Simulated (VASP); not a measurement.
Wanted: the native input for a VASP 6.6.1 run.

| Property | Result |
| --- | --- |
| Task | single point |
| Functional | PBE |
| Potentials or basis | VASP PAW PBE potentials, release 64 (Ga_d, P, N) |
| Cutoff | 600 eV |
| k mesh | 6 × 6 × 4 |
| Occupations | gaussian, width 0.1 eV |
| Spin | no spin polarisation |
| Dipole correction | no |
| Further INCAR settings | ALGO = Normal; EDIFF = 1e-06; NBANDS = 26 |

The structure of Ga2PN lies in POSCAR:

```
Ga2PN
1.0
    3.0641475067      0.0000000000      0.0000000000
   -1.4596727540      3.0197694283      0.0000000000
   -0.0905241625     -1.3068809928      5.9523563530
Ga P N
2 1 1
Direct
    0.4277311968      0.8436290946      0.7818909427
    0.2546707249      0.5841019647      0.2018107166
    0.6763536790      0.3034673993      0.5047813051
    0.9745777326      0.9354682082      0.0115170357
```

The input as run:

INCAR

```
  PREC = Accurate
  ENCUT = 600
  EDIFF = 1E-6
  ISMEAR = 0
  SIGMA = 0.1
  LREAL = False
  LASPH = True
  NELM = 120
  ALGO = Normal
  ISIF = 2
  LWAVE = False
  LCHARG = False
  GGA = PE
  NBANDS = 26
  GGA_COMPAT = False
```

KPOINTS

```
Automatic mesh
0
Gamma
  6 6 4
```

Potentials or basis: VASP PAW PBE potentials, release 64 (Ga_d, P, N).

Run with:

```bash
$ cat potpaw_PBE.64/Ga_d/POTCAR potpaw_PBE.64/P/POTCAR potpaw_PBE.64/N/POTCAR > POTCAR
$ mpirun -np 1 vasp_std > vasp.out
```

Results of the run:

The pressure is 0.9 GPa. The largest force is 0.164 eV/Å and the band gap on the k mesh is zero (bands 18 and 19 overlap by 3.19 eV).

Caveat: the k points lie up to 0.38 Å⁻¹ apart, too coarse for converged energies and pressures of a metal.

It took 3.3 min on 1 thread of Intel Xeon 8259CL, on a shared host, peak memory 0.26 GiB.
